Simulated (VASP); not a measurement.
Set up this calculation in VASP 6.6.1, as the native input.

| Property | Result |
| --- | --- |
| Task | single point |
| Functional | r2SCAN |
| Potentials or basis | VASP PAW PBE potentials, release 64 (Cu, Ru_pv) |
| Cutoff | 660 eV |
| k mesh | 6 × 6 × 6 |
| Occupations | gaussian, width 0.1 eV |
| Spin | no spin polarisation |
| Dipole correction | no |
| Further INCAR settings | ALGO = Normal; EDIFF = 1e-06; NBANDS = 26 |

The system is CuRu2.

```
CELL_PARAMETERS angstrom
0.00000 2.66601 2.66601
2.66601 0.00000 2.66601
2.66601 2.66601 0.00000
ATOMIC_POSITIONS crystal
Cu 0.00000 0.00000 0.00000
Ru 0.25000 0.25000 0.25000
Ru 0.75000 0.75000 0.75000
```

The input as run:

POSCAR

```
CuRu2
1.0
    0.0000000000      2.6660126658      2.6660126658
    2.6660126658      0.0000000000      2.6660126658
    2.6660126658      2.6660126658      0.0000000000
Cu Ru
1 2
Direct
    0.0000000000      0.0000000000      0.0000000000
    0.2500000000      0.2500000000      0.2500000000
    0.7500000000      0.7500000000      0.7500000000
```

INCAR.step1

```
PREC = Accurate
ENCUT = 660
ISMEAR = 0
SIGMA = 0.1
LREAL = F
LASPH = T
NELM = 120
NBANDS = 26
GGA = PE
ALGO = Normal
EDIFF = 1E-5
LWAVE = T
LCHARG = F
GGA_COMPAT = F
```

INCAR.step2

```
PREC = Accurate
ENCUT = 660
EDIFF = 1E-6
ISMEAR = 0
SIGMA = 0.1
LREAL = F
LASPH = T
NELM = 120
ALGO = Normal
ISIF = 2
LWAVE = F
LCHARG = F
METAGGA = R2SCAN
LMIXTAU = T
NBANDS = 26
ISTART = 1
GGA_COMPAT = F
```

KPOINTS

```
regular mesh
0
Gamma
  6 6 6
```

Potentials or basis: VASP PAW PBE potentials, release 64 (Cu, Ru_pv).

Command:

```sh
$ cat potpaw_PBE.64/Cu/POTCAR potpaw_PBE.64/Ru_pv/POTCAR > POTCAR
$ cp INCAR.step1 INCAR
$ mpirun -np 1 vasp_std > vasp.out
$ cp INCAR.step2 INCAR
$ mpirun -np 1 vasp_std > vasp.out
```

Results of the run:

```json
{"Pressure": "47.1 GPa", "Band gap on the k mesh": "zero (an odd number of electrons rules out a gap without spin polarisation)"}
```

Caveat: the cell stands under pressure; the PAW data sets were made with another functional, which shifts forces and pressure a little.

Wall time 79 s on 1 thread of Intel(R) Xeon(R) Processor (Emerald Rapids), with other jobs on the host, peak memory 0.19 GiB.
